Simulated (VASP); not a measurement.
# MgO (I4/mmm) in VASP: single point with PBEsol

Aim: the single point of MgO with PBEsol.

All numbers are computed with VASP 6.6.1; they aren't measurements. Logs are shortened: lines on timing, memory, paths and dates and some standing lists are left out, and cuts for length are marked.

### 1 The cell of the first run

Symmetry: I4/mmm, No. 139, tetragonal system. Conventional cell: a = 3.129 Å, b = 3.129 Å, c = 4.004 Å, α = 90.00°, β = 90.00°, γ = 90.00°. Within 2.7 Å of Mg (site symmetry 4/mmm) lie 6 O at 2.00 to 2.21 Å. Within 2.7 Å of O (site symmetry 4/mmm) lie 6 Mg at 2.00 to 2.21 Å.

### 2 Single point, PBEsol

INCAR reads:

```
SYSTEM = MgO
ALGO = Normal
EDIFF = 1E-6
ENCUT = 600
GGA = PS
GGA_COMPAT = .FALSE.
ISIF = 2
ISMEAR = 0
LASPH = .TRUE.
LCHARG = .FALSE.
LREAL = .FALSE.
LWAVE = .FALSE.
NBANDS = 11
NELM = 120
PREC = Accurate
SIGMA = 0.05
```

KPOINTS reads:

```
k-points
0
G
  15 15 15
  0 0 0
```

POSCAR reads:

```
MgO
1.0
    0.0000000000      2.2124610065      2.0017504345
    2.2124610065      0.0000000000      2.0017504345
    2.2124610065      2.2124610065      0.0000000000
Mg O
1 1
Direct
    0.0000000000      0.0000000000      0.0000000000
    0.5000000000      0.5000000000      0.5000000000
```

Potentials or basis: VASP PAW PBE potentials, release 64 (Mg, O).

Launch:

```bash
$ cat potpaw_PBE.64/Mg/POTCAR potpaw_PBE.64/O/POTCAR > POTCAR
$ mpirun -np 1 vasp_std > vasp.out
```

OUTCAR:

```text
SYSTEM = MgO
   EDIFF = 1E-6
   ENCUT = 600
   GGA = PS
   ISIF = 2
   ISMEAR = 0
   LASPH = .TRUE.
   LREAL = .FALSE.
   NELM = 120
   PREC = Accurate

 ion  position               nearest neighbor table
   1  0.000  0.000  0.000-   2 2.00   2 2.00   2 2.21   2 2.21   2 2.21   2 2.21
   2  0.500  0.500  0.500-   1 2.00   1 2.00   1 2.21   1 2.21   1 2.21   1 2.21

  LATTYP: Found a body centered tetragonal cell.
 ALAT       =     3.1288923616
 C/A-ratio  =     1.2795265565

  Lattice vectors:

 A1 = (   0.0000000000,  -2.2124610065,  -2.0017504345)
 A2 = (   0.0000000000,   2.2124610065,  -2.0017504345)
 A3 = (   2.2124610065,   0.0000000000,   2.0017504345)

Analysis of symmetry for initial positions (statically):
=====================================================================
 Subroutine PRICEL returns:
 Original cell was already a primitive cell.

 Routine SETGRP: Setting up the symmetry group for a
 body centered tetragonal supercell.

 Subroutine GETGRP returns: Found 16 space group operations
 (whereof 16 operations were pure point group operations)
 out of a pool of 16 trial point group operations.

The static configuration has the point symmetry D_4h.

Analysis of symmetry for dynamics (positions and initial velocities):
=====================================================================
 Subroutine PRICEL returns:
 Original cell was already a primitive cell.

 Routine SETGRP: Setting up the symmetry group for a
 body centered tetragonal supercell.

 Subroutine GETGRP returns: Found 16 space group operations
 (whereof 16 operations were pure point group operations)
 out of a pool of 16 trial point group operations.

The dynamic configuration has the point symmetry D_4h.

 Subroutine INISYM returns: Found 16 space group operations
 (whereof 16 operations are pure point group operations),
 and found     1 'primitive' translations

----------------------------------------------------------------------------------------

                                     Primitive cell

  volume of cell :      19.5971

  direct lattice vectors                    reciprocal lattice vectors
     0.000000000  2.212461006  2.001750434    -0.225992684  0.225992684  0.249781387
     2.212461006  0.000000000  2.001750434     0.225992684 -0.225992684  0.249781387
     2.212461006  2.212461006  0.000000000     0.225992684  0.225992684 -0.249781387

  length of vectors
     2.983620034  2.983620034  3.128892362     0.405630531  0.405630531  0.405630531

  position of ions in fractional coordinates (direct lattice)
     0.000000000  0.000000000  0.000000000
     0.500000000  0.500000000  0.500000000

  ion indices of the primitive-cell ions
   primitive index   ion index
                 1           1
                 2           2

----------------------------------------------------------------------------------------

 KPOINTS: k-points

Automatic generation of k-mesh.
 Grid dimensions read from file:
 generate k-points for:   15   15   15

 Generating k-lattice:

  Cartesian coordinates                     Fractional coordinates (reciprocal lattice)
    -0.015066179  0.015066179  0.016652092     0.066666667  0.000000000  0.000000000
     0.015066179 -0.015066179  0.016652092     0.000000000  0.066666667  0.000000000
     0.015066179  0.015066179 -0.016652092     0.000000000  0.000000000  0.066666667

  Length of vectors
     0.027042035  0.027042035  0.027042035

  Shift w.r.t. Gamma in fractional coordinates (k-lattice)
     0.000000000  0.000000000  0.000000000

 Subroutine IBZKPT returns following result:
 ===========================================

 Found    288 irreducible k-points:

 Following reciprocal coordinates:
            Coordinates               Weight
  0.000000  0.000000  0.000000      1.000000
  0.066667  0.000000  0.000000      8.000000
  0.133333  0.000000  0.000000      8.000000
  0.200000  0.000000  0.000000      8.000000
  0.266667  0.000000  0.000000      8.000000
  0.333333  0.000000  0.000000      8.000000
[... 16 lines left out ...]
  0.133333  0.133333  0.000000      2.000000
  0.200000  0.133333  0.000000      8.000000
 [... further k-points ...]
   k-points           NKPTS =    288   k-points in BZ     NKDIM =    288   number of bands    NBANDS=     11
   number of dos      NEDOS =    301   number of ions     NIONS =      2
   total plane-waves  NPLWV =  16128
   dimension x,y,z NGX =    24 NGY =   24 NGZ =   28
   dimension x,y,z NGXF=    48 NGYF=   48 NGZF=   56
   ions per type =               1   1
   NGX,Y,Z   is equivalent  to a cutoff of  13.37, 13.37, 14.88 a.u.
   NGXF,Y,Z  is equivalent  to a cutoff of  26.75, 26.75, 29.75 a.u.
 SYSTEM =  MgO
   PREC   = accura    normal or accurate (medium, high low for compatibility)
   ISTART =      0    job   : 0-new  1-cont  2-samecut
   ICHARG =      2    charge: 1-file 2-atom 10-const
   ISPIN  =      1    spin polarized calculation?
   LNONCOLLINEAR =      F non collinear calculations
   LSORBIT =      F    spin-orbit coupling
   LASPH  =      T    aspherical Exc in radial PAW
   ENCUT  =  600.0 eV  44.10 Ry    6.64 a.u.   5.96  5.96  6.25*2*pi/ulx,y,z
   NELM   =    120;   NELMIN=  2; NELMDL= -5     # of ELM steps
   EDIFF  = 0.1E-05   stopping-criterion for ELM
   LREAL  =      F    real-space projection
   EDIFFG = 0.1E-04   stopping-criterion for IOM
   NSW    =      0    number of steps for IOM
   IBRION =     -1    ionic relax: 0-MD 1-quasi-New 2-CG
   NFREE  =      0    steps in history (QN), initial steepest desc. (CG)
   ISIF   =      2    stress and relaxation
   ISYM   =      2    0-nonsym 1-usesym 2-fastsym
   POTIM  = 0.5000    time-step for ionic-motion
   TEBEG  =    0.0;   TEEND  =   0.0 temperature during run
   PSTRESS=    0.0 pullay stress
   NELECT =       8.0000    total number of electrons
   NUPDOWN=      -1.0000    fix difference up-down
   EMIN   =  10.00;   EMAX   =-10.00  energy-range for DOS
   EFERMI =   0.00;   METHOD = LEGACY
   ISMEAR =     0;   SIGMA  =   0.05  broadening in eV -4-tet -1-fermi 0-gaus
   EFERMI_NEDOS =   21; number of points for ismear=-14 and -15
   IALGO  =     38    algorithm
   IMIX   =      4    mixing-type and parameters
     AMIX     =   0.40;   BMIX     =  1.00
     AMIX_MAG =   1.60;   BMIX_MAG =  1.00
  volume/ion in A,a.u.               =       9.80        66.12
  Fermi-wavevector in a.u.,A,eV,Ry     =   1.214435  2.294950 20.066599  1.474853
  Thomas-Fermi vector in A             =   2.349855
   LORBIT       =      0    0 simple, 1 ext, 2 COOP (PROOUT), +10 PAW based schemes
   GGA     = PS    functional components
   LHFCALC =     F    Hartree Fock is set to
   AEXX    =    0.0000 exact exchange contribution
   IVDW    =     0    specifies the selected vdW correction
   LEPSILON=     F    determine dielectric tensor
   LRPA    =     F    only Hartree local field effects (RPA)
 non-spin polarized calculation
 Gauss-broadening in eV      SIGMA  =   0.05
  energy-cutoff  :      600.00
  volume of cell :       19.60
 maximum number of plane-waves:       671
   NGX = 11   NGY = 11   NGZ = 13

 number of electron       8.0000001 magnetization

 Free energy of the ion-electron system (eV)
  ---------------------------------------------------
  ext. energy  EPLUGINS =         0.00000000
  ---------------------------------------------------
  free energy    TOTEN  =       -12.42111540 eV

  energy without entropy =      -12.42111540  energy(sigma->0) =      -12.42111540

 E-fermi :   3.1161     XC(G=0): -11.0657

 val. band max:        2.7785524521   @ k =   0.0000   0.0000   0.0000
 cond. band min:       6.8385537644   @ k =   0.0000   0.0000   0.0000
 fundamental gap:      4.0600013123
 Fermi energy:         3.1160828290

 k-point     1 :       0.0000    0.0000    0.0000
  band No.  band energies     occupation
      1     -14.2789      2.00000
      2       2.5134      2.00000
      3       2.7786      2.00000
      4       2.7786      2.00000
      5       6.8386      0.00000
      6      17.8599      0.00000
      7      17.8599      0.00000
      8      18.8604      0.00000
      9      21.9333      0.00000
     10      22.0745      0.00000
     11      24.8722      0.00000

 k-point     2 :       0.0667    0.0000    0.0000
  band No.  band energies     occupation
      1     -14.2341      2.00000
      2       2.3134      2.00000
      3       2.6422      2.00000
      4       2.7404      2.00000
      5       7.1488      0.00000
      6      17.4058      0.00000
      7      17.9466      0.00000
      8      18.7047      0.00000
      9      21.7664      0.00000
     10      22.8022      0.00000
     11      24.3218      0.00000

 k-point     3 :       0.1333    0.0000    0.0000
  band No.  band energies     occupation
      1     -14.1048      2.00000
      2       1.6155      2.00000
      3       2.5418      2.00000
      4       2.6346      2.00000
      5       7.8638      0.00000
      6      16.3282      0.00000
      7      18.1314      0.00000
      8      18.9132      0.00000
      9      21.3195      0.00000
     10      23.2395      0.00000
     11      24.5450      0.00000
[... 267 lines left out ...]
 k-point    23 :       0.1333    0.1333    0.0000
  band No.  band energies     occupation
      1     -14.0101      2.00000
      2       1.3880      2.00000
      3       2.4518      2.00000
      4       2.4518      2.00000
      5       8.1916      0.00000
      6      15.8310      0.00000
      7      18.2278      0.00000
      8      18.2278      0.00000
      9      22.6197      0.00000
     10      22.7057      0.00000
     11      26.1482      0.00000

 k-point    24 :       0.2000    0.1333    0.0000
  band No.  band energies     occupation
      1     -13.8505      2.00000
      2       0.8412      2.00000
      3       2.2908      2.00000
      4       2.3102      2.00000
      5       8.8344      0.00000
      6      14.9271      0.00000
      7      18.3787      0.00000
      8      18.5445      0.00000
      9      21.6670      0.00000
     10      22.9157      0.00000
     11      26.2438      0.00000

 [... further k-points ...]

------------------------ aborting loop because EDIFF is reached ----------------------------------------

  FORCE on cell =-STRESS in cart. coord.  units (eV):
  Direction    XX          YY          ZZ          XY          YZ          ZX
  --------------------------------------------------------------------------------------
  -------------------------------------------------------------------------------------
  Total       -1.3180021     -1.3180021      1.0685513      0.0000000     -0.0000000      0.0000000
  in kB     -107.7545234   -107.7545234     87.3604321      0.0000000     -0.0000000      0.0000000
  external PRESSURE =     -42.7162049 kB  Pullay stress =       0.0000000 kB

 VOLUME and BASIS-vectors are now :
 -----------------------------------------------------------------------------
  energy-cutoff  :      600.00
  volume of cell :       19.60
      direct lattice vectors                 reciprocal lattice vectors
     0.000000000  2.212461006  2.001750434    -0.225992684  0.225992684  0.249781387
     2.212461006  0.000000000  2.001750434     0.225992684 -0.225992684  0.249781387
     2.212461006  2.212461006  0.000000000     0.225992684  0.225992684 -0.249781387

 POSITION                                       TOTAL-FORCE (eV/Angst)
 -----------------------------------------------------------------------------------
      0.00000      0.00000      0.00000         0.000000      0.000000      0.000000
      2.21246      2.21246      2.00175        -0.000000     -0.000000     -0.000000
 -----------------------------------------------------------------------------------
    total drift:                               -0.000000     -0.000000      0.000000

  FREE ENERGIE OF THE ION-ELECTRON SYSTEM (eV)
  ---------------------------------------------------
  free  energy   TOTEN  =       -12.4211153991 eV

  energy  without entropy=      -12.4211153991  energy(sigma->0) =      -12.42111540
```

Wall time 51 s (1 thread of Intel Xeon Platinum 8259CL at 2.50GHz (Skylake/Cascade Lake), shared host); peak memory 0.21 GiB.

Results:

| Quantity | Value |
| --- | --- |
| Free energy | -12.4211 eV |
| Pressure | -4.3 GPa |
| Band gap on the k mesh | 4.06 eV |

Levels at points of the mesh, in eV from the valence-band top:
| k point | band 1 | band 2 | band 3 | band 4 | band 5 | band 6 | band 7 | band 8 | band 9 |
| --- | --- | --- | --- | --- | --- | --- | --- | --- | --- |
| (0.00, 0.00, 0.00) | -17.06 | -0.27 | 0.00 | 0.00 | 4.06 | 15.08 | 15.08 | 16.08 | 19.15 |

Caveat: the stress differs along the axes, from -11 to 9 GPa; the PAW data sets were made with another functional, which shifts forces and pressure a little.
